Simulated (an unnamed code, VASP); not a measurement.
ZrC3: VASP beside the unnamed code

```
CELL_PARAMETERS angstrom
4.28591 0.00000 0.00000
-2.14296 3.71171 0.00000
0.00000 0.00000 5.85715
ATOMIC_POSITIONS crystal
Zr 0.33333 0.66667 0.25000
Zr 0.66667 0.33333 0.75000
C 0.00000 0.00000 0.25000
C 0.00000 0.00000 0.75000
C 0.33333 0.66667 0.63822
C 0.66667 0.33333 0.13822
C 0.33333 0.66667 0.86178
C 0.66667 0.33333 0.36178
```

Alike in both runs: functional PBE; k mesh 6 × 6 × 4; occupations gaussian, width 0.1 eV; no spin polarisation.

The unnamed code relaxed the structure, and its values are those at the end. VASP's run is a single point on that final structure, the one shown.

|  | VASP | unnamed code |
| --- | --- | --- |
| version | VASP 6.6.1 | unnamed code |
| potentials or method | VASP PAW PBE potentials, release 64 (Zr_sv, C), cutoff 600 eV | scalar-relativistic, plane waves, PAW |
| valence electrons in the cell | 48 | 48 |

VASP gave:

- gap on the k mesh at the Fermi level (eV): none
- pressure (GPa): 0.2
- rms of the force components (eV/Å): 0.036

Task: What did the unnamed code give for the same quantities?

Result: gap on the k mesh at the Fermi level (eV): none; pressure (GPa): 0.1; rms of the force components (eV/Å): 0.001.

A gap of «none» marks a metal or a gap that the smearing closes. The functional is the same, so the differences come from potentials, cutoffs and numerics.

Time and hardware:

- unnamed code: 26 s of wall time on 1 thread of an Intel Xeon 6975P-C (Granite Rapids), started by `dft run input.yaml --threads 1 --pin off --max-ram 2560MiB --backend cpu --events-out ev --progress --plain --runs-dir out`.

Each run was timed once on a shared host, so it is rough. The unnamed code's time covers its whole relaxation, of 13 steps. The unnamed code was a development build.
